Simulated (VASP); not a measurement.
Write the native input for VASP 6.6.1 that does the following.

| Property | Result |
| --- | --- |
| Task | single point |
| Functional | r2SCAN |
| Potentials or basis | VASP PAW PBE potentials, release 64 (Hf_pv, H) |
| Cutoff | 520 eV |
| k mesh | 6 × 6 × 7 |
| Occupations | methfessel-paxton, width 0.1 eV |
| Spin | no spin polarisation |
| Dipole correction | no |
| Further INCAR settings | ALGO = Normal; EDIFF = 1e-06; NBANDS = 14 |

The system is HfH3.

```xyz
4
Lattice="-1.5337 1.4894 3.0272 1.5238 -1.4947 3.0250 1.5443 1.5054 -3.0300" Properties=species:S:1:pos:R:3 pbc="T T T"
Hf    0.0116    0.0305    0.0777
H    -0.0991    1.7018    1.5133
H     1.5097    0.2714    1.3206
H     1.4727    1.5257   -0.0453
```

The input as run:

POSCAR

```
HfH3
1.0
   -1.5336853041      1.4893594278      3.0272477034
    1.5238018317     -1.4947304461      3.0249814931
    1.5443374910      1.5053726497     -3.0299531792
Hf H
1 3
Direct
    0.0230400000      0.0166500000      0.0139900000
    0.8191000000      0.2168100000      0.5353800000
    0.3079200000      0.7110900000      0.5817300000
    0.5008700000      0.4713600000      0.9859600000
```

INCAR.step1

```
ALGO = Normal
EDIFF = 1E-4
ENCUT = 520
GGA = PE
ISMEAR = 1
LASPH = T
LCHARG = F
LREAL = F
LWAVE = T
NBANDS = 14
NELM = 60
PREC = Accurate
SIGMA = 0.1
```

INCAR.step2

```
ALGO = Normal
EDIFF = 1E-6
ENCUT = 520
ISIF = 2
ISMEAR = 1
ISTART = 1
LASPH = T
LCHARG = F
LMIXTAU = T
LREAL = F
LWAVE = F
METAGGA = R2SCAN
NBANDS = 14
NELM = 60
PREC = Accurate
SIGMA = 0.1
```

KPOINTS

```
k-points
0
Gamma
  6 6 7
```

Potentials or basis: VASP PAW PBE potentials, release 64 (Hf_pv, H).

Command:

```sh
$ cat potpaw_PBE.64/Hf_pv/POTCAR potpaw_PBE.64/H/POTCAR > POTCAR
$ cp INCAR.step1 INCAR
$ mpirun -np 1 vasp_std > vasp.out
$ cp INCAR.step2 INCAR
$ mpirun -np 1 vasp_std > vasp.out
```

Results of the run:

The pressure is 3.5 GPa and the largest force is 1.392 eV/Å. The band gap on the k mesh is zero (an odd number of electrons rules out a gap without spin polarisation).

Caveat: the cell stands under pressure; the PAW data sets were made with another functional, which shifts forces and pressure a little; spin-orbit coupling is left out, which moves the levels of the heavy elements.

Run time: 91 s on 1 thread of Intel(R) Xeon(R) 6975P-C (Granite Rapids), with other jobs on the host, peak memory 0.19 GiB.
